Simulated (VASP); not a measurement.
Here is a VASP 6.6.1 calculation.

File INCAR:

```
ALGO = Normal ; EDIFF = 1E-7
EDIFFG = -0.005 ; ENCUT = 500
GGA = PE ; GGA_COMPAT = F
IBRION = 2 ; ISIF = 3
ISMEAR = -1 ; LASPH = T
LCHARG = F ; LREAL = F
LWAVE = F ; NELM = 120
NELMIN = 4 ; NSW = 32
PREC = Accurate ; PSTRESS = 360.0
SIGMA = 0.05
```

Contents of KPOINTS:

```
k-points
0
Gamma
  13 13 13
```

Contents of POSCAR:

```
SiPb
1.0
    3.2649588426      0.0000000000      0.0000000000
    0.0000000000      3.2649588426      0.0000000000
    0.0000000000      0.0000000000      3.2649588426
Pb Si
1 1
Direct
    0.0000000000      0.0000000000      0.0000000000
    0.5000000000      0.5000000000      0.5000000000
```

Potentials or basis: VASP PAW PBE potentials, release 64 (Pb_d, Si).

Command:

```console
$ cat potpaw_PBE.64/Pb_d/POTCAR potpaw_PBE.64/Si/POTCAR > POTCAR
$ mpirun -np 1 vasp_std > vasp.out
```

**Question.** Predict the relaxed volume.

**Answer.** 17.39 Å³/atom.

**Question.** What does it give for the space group after relaxing (to 0.1 Å)?

**Answer.** Pm-3m (No. 221).

**Question.** What does it give for the relaxed cell?

**Answer.** a = 3.264 Å, b = 3.264 Å, c = 3.264 Å, α = 90.00°, β = 90.00°, γ = 90.00°.

Final structure:
```
Pb Si
1.0
     3.26435    0.00000    0.00000
     0.00000    3.26435    0.00000
     0.00000    0.00000    3.26435
Pb Si
1 1
Cartesian
  0.0000 0.0000 0.0000
  1.6322 1.6322 1.6322
```

Caveat: the cell is relaxed towards a set pressure, so the run minimises the enthalpy, not the energy; the highest band is partly filled, so the run has too few bands.

The PBE cell relaxation behind this (2 atoms in its input) took 36 s of wall time on one MPI rank of Intel Xeon (Emerald Rapids). The host was shared, so the time is rough.
